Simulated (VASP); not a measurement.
Input of a VASP 6.6.1 run:

INCAR

```
SYSTEM = BN
  PREC = Accurate
  ENCUT = 520
  EDIFF = 1E-6
  ISMEAR = 0
  SIGMA = 0.05
  LREAL = .FALSE.
  LASPH = .TRUE.
  NELM = 120
  ALGO = Normal
  ISIF = 2
  LWAVE = .FALSE.
  LCHARG = .TRUE.
  LDIPOL = .TRUE.
  IDIPOL = 3
  DIPOL = 0.5 0.5 0.352
  GGA = PE
  IVDW = 12
  LELF = .TRUE.
  LVHAR = .TRUE.
  LVACPOTAV = .TRUE.
  NBANDS = 16
  GGA_COMPAT = .FALSE.
  NELMDL = -8
```

The input KPOINTS:

```
regular mesh
0
G
  12 12 1
  0 0 0
```

POSCAR

```
BN
1.0
    2.5081782805      0.0000000000      0.0000000000
   -1.2540891402      2.1721461081      0.0000000000
    0.0000000000      0.0000000000     17.5000000000
B N
2 2
Direct
    0.3333333333      0.6666666667      0.2571428571
    0.3333333333      1.0000000000      0.4474285714
    0.6666666667      0.3333333333      0.2571428571
    0.0000000000      1.3333333333      0.4474285714
```

Potentials or basis: VASP PAW PBE potentials, release 64 (B, N).

Run with:

```sh
$ cat potpaw_PBE.64/B/POTCAR potpaw_PBE.64/N/POTCAR > POTCAR
$ mpirun -np 1 vasp_std > vasp.out
```

Problem. What does it give for the dispersion energy per atom?

Solution. -0.106 eV.

Problem. Estimate the largest force.

Solution. 0.050 eV/Å.

Problem. Estimate the band gap on the k mesh.

Solution. 4.04 eV (least direct gap 4.20 eV).

Forces on the atoms (eV/Å):
```
B    0.008 -0.009 -0.003
B   -0.008  0.009  0.003
N   -0.034  0.006 -0.036
N    0.034 -0.006  0.036
```

Caveat: the cell differs from its parent crystal (layers slid over each other).

Timing: the PBE+D3(BJ) single point behind this (4 atoms in its input) took 2.9 min on one MPI rank of Intel Xeon (Emerald Rapids). The host was shared, so the time is rough.
